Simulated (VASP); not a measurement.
# MoW3 (P4/mmm) in VASP: a series of runs, part 2 of 2

VASP 6.6.1. The steps go on from the part before.

## 4. Relaxation of cell and atoms, PBE

This run uses another cell than the first one, of 17.49 Å³/atom.

Contents of INCAR:

```
  PREC = Accurate
  ENCUT = 600
  EDIFF = 1E-6
  ISMEAR = 0
  SIGMA = 0.1
  LREAL = F
  LASPH = T
  NELM = 60
  ALGO = Fast
  ISIF = 3
  LWAVE = F
  LCHARG = F
  GGA = PE
  IBRION = 2
  NSW = 90
  EDIFFG = -0.04
```

Contents of KPOINTS:

```
regular mesh
0
Gamma
  4 4 6
```

Contents of POSCAR:

```
MoW3
1.0
    4.6254364800      0.0000000000      0.0000000000
    0.0000000000      4.6254364800      0.0000000000
    0.0000000000      0.0000000000      3.2706775000
Mo W
1 3
Direct
    0.5000000000      0.5000000000      0.0000000000
    0.0000000000      0.0000000000      0.0000000000
    0.5000000000      0.0000000000      0.5000000000
    0.0000000000      0.5000000000      0.5000000000
```

Potentials or basis: VASP PAW PBE potentials, release 64 (Mo_sv, W_sv).

The run is started by

```
$ cat potpaw_PBE.64/Mo_sv/POTCAR potpaw_PBE.64/W_sv/POTCAR > POTCAR
$ mpirun -np 1 vasp_std > vasp.out
```

OUTCAR:

```text
PREC = Accurate
   ENCUT = 600
   EDIFF = 1E-6
   ISMEAR = 0
   LREAL = F
   LASPH = T
   NELM = 60
   ISIF = 3
   GGA = PE
   IBRION = 2
   NSW = 90
   EDIFFG = -0.04

 ion  position               nearest neighbor table
   1  0.500  0.500  0.000-   3 2.83   4 2.83   3 2.83   4 2.83   3 2.83   3 2.83   4 2.83   4 2.83
                             2 3.27   2 3.27   2 3.27   2 3.27
   2  0.000  0.000  0.000-   3 2.83   4 2.83   3 2.83   4 2.83   4 2.83   4 2.83   3 2.83   3 2.83
                             1 3.27   1 3.27   1 3.27   1 3.27
   3  0.500  0.000  0.500-   1 2.83   2 2.83   1 2.83   2 2.83   1 2.83   1 2.83   2 2.83   2 2.83
                             4 3.27   4 3.27   4 3.27   4 3.27
   4  0.000  0.500  0.500-   1 2.83   2 2.83   1 2.83   2 2.83   2 2.83   2 2.83   1 2.83   1 2.83
                             3 3.27   3 3.27   3 3.27   3 3.27

  LATTYP: Found a simple tetragonal cell.
 ALAT       =     4.6254364800
 C/A-ratio  =     0.7071067810

  Lattice vectors:

 A1 = (   4.6254364800,   0.0000000000,   0.0000000000)
 A2 = (   0.0000000000,   4.6254364800,   0.0000000000)
 A3 = (   0.0000000000,   0.0000000000,   3.2706775000)

Analysis of symmetry for initial positions (statically):
=====================================================================
[... 169 lines left out ...]

 number of electron      56.0000002 magnetization

 Free energy of the ion-electron system (eV)
  ---------------------------------------------------
  ext. energy  EPLUGINS =         0.00000000
  ---------------------------------------------------
  free energy    TOTEN  =       -49.42992181 eV

  energy without entropy =      -49.41195371  energy(sigma->0) =      -49.42093776

------------------------ aborting loop because EDIFF is reached ----------------------------------------

  FORCE on cell =-STRESS in cart. coord.  units (eV):
  Direction    XX          YY          ZZ          XY          YZ          ZX
  --------------------------------------------------------------------------------------
  -------------------------------------------------------------------------------------
  Total       -9.3040296     -9.3040296     -8.6339076      0.0000000      0.0000000      0.0000000
  in kB     -213.0288887   -213.0288887   -197.6854993      0.0000000      0.0000000      0.0000000
  external PRESSURE =    -207.9144255 kB  Pullay stress =       0.0000000 kB
[... 177 lines left out ...]
--------------------------------------- Ionic step        6  -------------------------------------------

 number of electron      56.0000002 magnetization

 Free energy of the ion-electron system (eV)
  ---------------------------------------------------
  ext. energy  EPLUGINS =         0.00000000
  ---------------------------------------------------
  free energy    TOTEN  =       -49.82588103 eV

  energy without entropy =      -49.80945017  energy(sigma->0) =      -49.81766560

 E-fermi :  11.5639     XC(G=0): -13.4786

 val. band max:       11.4186646860   @ k =   0.5000   0.2500   0.0000
 cond. band min:      11.5651116956   @ k =   0.2500   0.2500   0.3333
 fundamental gap:      0.1464470096
 Fermi energy:        11.5639042029

 k-point     1 :       0.0000    0.0000    0.0000
  band No.  band energies     occupation
      1     -62.7318      2.00000
      2     -62.6783      2.00000
      3     -62.5304      2.00000
      4     -49.5767      2.00000
      5     -27.4178      2.00000
      6     -27.4178      2.00000
[... 884 lines left out ...]
  FREE ENERGIE OF THE ION-ELECTRON SYSTEM (eV)
  ---------------------------------------------------
  free  energy   TOTEN  =       -49.8258810293 eV

  energy  without entropy=      -49.8094501725  energy(sigma->0) =      -49.81766560

 reached required accuracy - stopping structural energy minimisation
```

CONTCAR:

```text
MoW3
   1.00000000000000
     4.4891245515150242    0.0000000000000000    0.0000000000000000
     0.0000000000000000    4.4891245515150242   -0.0000000000000000
     0.0000000000000000    0.0000000000000000    3.1925367987744604
  Mo              W
     1     3
Direct
     0.5000000000000000    0.5000000000000000    0.0000000000000000
     0.0000000000000000    0.0000000000000000    0.0000000000000000
     0.5000000000000000    0.0000000000000000    0.5000000000000000
     0.0000000000000000    0.5000000000000000    0.5000000000000000

  0.00000000E+00  0.00000000E+00  0.00000000E+00
  0.00000000E+00  0.00000000E+00  0.00000000E+00
  0.00000000E+00  0.00000000E+00  0.00000000E+00
  0.00000000E+00  0.00000000E+00  0.00000000E+00
```

It took 3.9 min on 1 thread of Intel Xeon 6975P-C (Granite Rapids), shared host; peak memory 0.25 GiB.

Results:

```
Free energy                           : -49.8259 eV
Relaxed volume                        : 16.08 Å³/atom
Relaxed cell                          : a = 4.489 Å, b = 4.489 Å, c = 3.193 Å, α = 90.00°, β = 90.00°, γ = 90.00°
Space group after relaxing (to 0.1 Å) : P4/mmm (No. 123)
Pressure after relaxing               : 0.0 GPa
Band gap on the k mesh                : zero (bands 28 and 29 overlap by 1.48 eV)
```

Stress tensor (GPa, compression positive):
```
 0.10  0.00  0.00
 0.00  0.10  0.00
 0.00  0.00 -0.22
```

Final structure:
```yaml
crystal:
  lattice:
    - [4.48912, 0.00000, 0.00000]
    - [0.00000, 4.48912, 0.00000]
    - [0.00000, 0.00000, 3.19254]
  atoms:
    - { symbol: Mo, position: [0.50000, 0.50000, 0.00000] }
    - { symbol: W, position: [0.00000, 0.00000, 0.00000] }
    - { symbol: W, position: [0.50000, 0.00000, 0.50000] }
    - { symbol: W, position: [0.00000, 0.50000, 0.50000] }
```

Caveat: spin-orbit coupling is left out, which moves the levels of the heavy elements.

## 5. Single point, PBE, collinear spin

Contents of INCAR:

```
PREC = Accurate
ENCUT = 520
EDIFF = 1E-7
ISMEAR = 0
SIGMA = 0.1
LREAL = False
LASPH = True
NELM = 150
ALGO = Fast
ISIF = 2
LWAVE = False
LCHARG = False
ISPIN = 2
MAGMOM = 1 0 0 0
LORBIT = 11
LMAXMIX = 4
GGA = PE
NBANDS = 40
```

KPOINTS is that of step 4.

Contents of POSCAR:

```
MoW3
1.0
    4.4883796199      0.0000000000      0.0000000000
    0.0000000000      4.4883796199      0.0000000000
    0.0000000000      0.0000000000      3.1878031252
Mo W
1 3
Direct
    0.5000000000      0.5000000000      0.0000000000
    0.0000000000      0.0000000000      0.0000000000
    0.5000000000      0.0000000000      0.5000000000
    0.0000000000      0.5000000000      0.5000000000
```

The run is started by

```
$ cat potpaw_PBE.64/Mo_sv/POTCAR potpaw_PBE.64/W_sv/POTCAR > POTCAR
$ mpirun -np 1 vasp_std > vasp.out
```

Wall time 96 s (1 thread of Intel Xeon 6975P-C (Granite Rapids), shared host); peak memory 0.24 GiB.

Results (log left out):

```yaml
Free_energy: -49.8230 eV
Pressure: 0.5 GPa
Band_gap_on_the_k_mesh: zero (filled and empty bands overlap)
Net_moment: 0.00 μB per cell
Valence_electrons_inside_the_program's_atomic_spheres: Mo 12.51; W 12.07, 12.03 (each value once)
```

Stress tensor (GPa, compression positive):
```
0.46 0.00 0.00
0.00 0.46 0.00
0.00 0.00 0.57
```

Levels at points of the mesh, in eV from the Fermi level:
Spin up:
```
           k point  band 26  band 27  band 28  band 29  band 30  band 31
(0.00, 0.00, 0.00)    -1.31     0.77     0.77     1.72     1.81     1.97
(0.50, 0.00, 0.00)    -1.81    -0.92    -0.74     0.08     0.11     1.11
(0.50, 0.50, 0.00)    -0.77    -0.77    -0.65    -0.56    -0.56    -0.56
(0.00, 0.00, 0.50)    -2.79    -0.70    -0.70    -0.54    -0.54     0.99
(0.50, 0.00, 0.50)    -2.21    -2.17    -2.07     1.33     1.44     1.73
(0.50, 0.50, 0.50)     0.75     0.75     0.93     1.55     1.84     1.89
```
Spin down:
| k point | band 25 | band 26 | band 27 | band 28 | band 29 | band 30 | band 31 | band 32 |
| --- | --- | --- | --- | --- | --- | --- | --- | --- |
| (0.00, 0.00, 0.00) | -1.36 | -1.31 | 0.77 | 0.77 | 1.72 | 1.81 | 1.97 | 2.19 |
| (0.50, 0.00, 0.00) | -1.90 | -1.81 | -0.92 | -0.74 | 0.08 | 0.11 | 1.11 | 1.25 |
| (0.50, 0.50, 0.00) | -0.85 | -0.77 | -0.77 | -0.65 | -0.56 | -0.56 | -0.56 | -0.55 |
| (0.00, 0.00, 0.50) | -2.84 | -2.79 | -0.70 | -0.70 | -0.54 | -0.54 | 0.99 | 1.26 |
| (0.50, 0.00, 0.50) | -2.31 | -2.21 | -2.17 | -2.07 | 1.33 | 1.44 | 1.73 | 1.78 |
| (0.50, 0.50, 0.50) | 0.55 | 0.75 | 0.75 | 0.93 | 1.55 | 1.84 | 1.89 | 1.89 |

Caveat: spin-orbit coupling is left out, which moves the levels of the heavy elements.

## 6. Single point, PBE

Contents of INCAR:

```
ALGO = Fast
EDIFF = 1E-7
ENCUT = 520
GGA = PE
ISIF = 2
ISMEAR = 0
LASPH = T
LCHARG = F
LREAL = F
LWAVE = F
NBANDS = 36
NELM = 60
PREC = Accurate
SIGMA = 0.1
```

Contents of KPOINTS:

```
k-points
0
Gamma
  10 10 14
```

Contents of POSCAR:

```
MoW3
1.0
    4.4954007890      0.0000000000      0.0000000000
    0.0000000000      4.4954007890      0.0000000000
    0.0000000000      0.0000000000      3.1766378746
Mo W
1 3
Direct
    0.5000000000      0.5000000000      0.0000000000
    0.0000000000      0.0000000000      0.0000000000
    0.5000000000      0.0000000000      0.5000000000
    0.0000000000      0.5000000000      0.5000000000
```

Potentials or basis: VASP PAW PBE potentials, release 64 (Mo_sv, W_sv).

The run is started by

```
$ cat potpaw_PBE.64/Mo_sv/POTCAR potpaw_PBE.64/W_sv/POTCAR > POTCAR
$ mpirun -np 1 vasp_std > vasp.out
```

Run time: 3.8 min. Hardware: 1 thread of Intel Xeon 6975P-C (Granite Rapids), shared host; peak memory 0.41 GiB.

The run converged. Its results:

```yaml
Free_energy: -49.8176 eV
Pressure: 0.5 GPa
Band_gap_on_the_k_mesh: zero (bands 28 and 29 overlap by 1.54 eV)
```

Levels at points of the mesh, in eV from the Fermi level:
| k point | band 26 | band 27 | band 28 | band 29 | band 30 | band 31 |
| --- | --- | --- | --- | --- | --- | --- |
| (0.00, 0.00, 0.00) | -1.24 | 0.85 | 0.85 | 1.77 | 1.94 | 2.01 |
| (0.50, 0.00, 0.00) | -1.73 | -0.80 | -0.60 | 0.17 | 0.20 | 1.22 |
| (0.50, 0.50, 0.00) | -0.64 | -0.64 | -0.51 | -0.47 | -0.47 | -0.47 |
| (0.00, 0.00, 0.50) | -2.68 | -0.63 | -0.63 | -0.47 | -0.47 | 1.06 |
| (0.50, 0.00, 0.50) | -2.11 | -2.07 | -1.96 | 1.42 | 1.54 | 1.83 |
| (0.50, 0.50, 0.50) | 0.85 | 0.85 | 1.04 | 1.66 | 1.99 | 2.02 |

Caveat: spin-orbit coupling is left out, which moves the levels of the heavy elements.

## 7. Single point, PBE

Contents of INCAR:

```
SYSTEM = MoW3
PREC = Accurate
ENCUT = 520
EDIFF = 1E-7
ISMEAR = -1
SIGMA = 0.15
LREAL = .FALSE.
LASPH = .TRUE.
NELM = 60
ALGO = Fast
ISIF = 2
LWAVE = .FALSE.
LCHARG = .FALSE.
GGA = PE
NBANDS = 36
```

Contents of KPOINTS:

```
regular mesh
0
G
  10 10 14
  0 0 0
```

Contents of POSCAR:

```
MoW3
1.0
    4.4952087230      0.0000000000      0.0000000000
    0.0000000000      4.4952087230      0.0000000000
    0.0000000000      0.0000000000      3.1777603561
Mo W
1 3
Direct
    0.5000000000      0.5000000000      0.0000000000
    0.0000000000      0.0000000000      0.0000000000
    0.5000000000      0.0000000000      0.5000000000
    0.0000000000      0.5000000000      0.5000000000
```

The run is started by

```
$ cat potpaw_PBE.64/Mo_sv/POTCAR potpaw_PBE.64/W_sv/POTCAR > POTCAR
$ mpirun -np 1 vasp_std > vasp.out
```

Run time: 4.1 min. Hardware: 1 thread of Intel Xeon 6975P-C (Granite Rapids), shared host; peak memory 0.41 GiB.

Results (log left out):

```yaml
Free_energy: -49.8877 eV
Pressure: 0.5 GPa
Band_gap_on_the_k_mesh: zero (bands 28 and 29 overlap by 1.54 eV)
```

Levels at points of the mesh, in eV from the Fermi level:
```tsv
k point	band 26	band 27	band 28	band 29	band 30	band 31
(0.00, 0.00, 0.00)	-1.22	0.87	0.87	1.80	1.96	2.04
(0.50, 0.00, 0.00)	-1.70	-0.77	-0.58	0.19	0.22	1.25
(0.50, 0.50, 0.00)	-0.62	-0.62	-0.49	-0.45	-0.45	-0.45
(0.00, 0.00, 0.50)	-2.66	-0.60	-0.60	-0.45	-0.45	1.09
(0.50, 0.00, 0.50)	-2.09	-2.04	-1.94	1.44	1.56	1.85
(0.50, 0.50, 0.50)	0.87	0.87	1.06	1.68	2.01	2.04
```

Caveat: spin-orbit coupling is left out, which moves the levels of the heavy elements.

## 8. The runs side by side

| task | spin | cell | k mesh | cutoff (eV) | smearing | gap on the mesh (eV) | pressure (GPa) |
| --- | --- | --- | --- | --- | --- | --- | --- |
| single point | off | a = 4.488, b = 4.488, c = 3.188 Å, 4 atoms | 4 × 4 × 6 | 520 | gaussian 0.1 eV | none | 0.5 |
| single point | off | a = 4.625, b = 4.625, c = 3.271 Å, 4 atoms | 4 × 4 × 6 | 520 | gaussian 0.1 eV | none | -20.8 |
| relaxation of cell and atoms | off | relaxed from a = 4.625, b = 4.625, c = 3.271 Å, 4 atoms | 4 × 4 × 6 | 600 | gaussian 0.1 eV | none | 0.0 |
| single point | collinear | a = 4.488, b = 4.488, c = 3.188 Å, 4 atoms | 4 × 4 × 6 | 520 | gaussian 0.1 eV | none | 0.5 |
| single point | off | a = 4.495, b = 4.495, c = 3.177 Å, 4 atoms | 10 × 10 × 14 | 520 | gaussian 0.1 eV | none | 0.5 |
| single point | off | a = 4.495, b = 4.495, c = 3.178 Å, 4 atoms | 10 × 10 × 14 | 520 | fermi-dirac 0.15 eV | none | 0.5 |

Alike in all rows: level PBE; potentials or basis VASP PAW PBE potentials, release 64 (Mo_sv, W_sv).

Caveats: spin-orbit coupling is left out, which moves the levels of the heavy elements; the cell stands under tension (at least some runs).

Total energies depend on the potentials used, so only differences within one code and one set of settings carry meaning.

The gap in the log of VASP goes by the Fermi energy; the results here count the filled bands.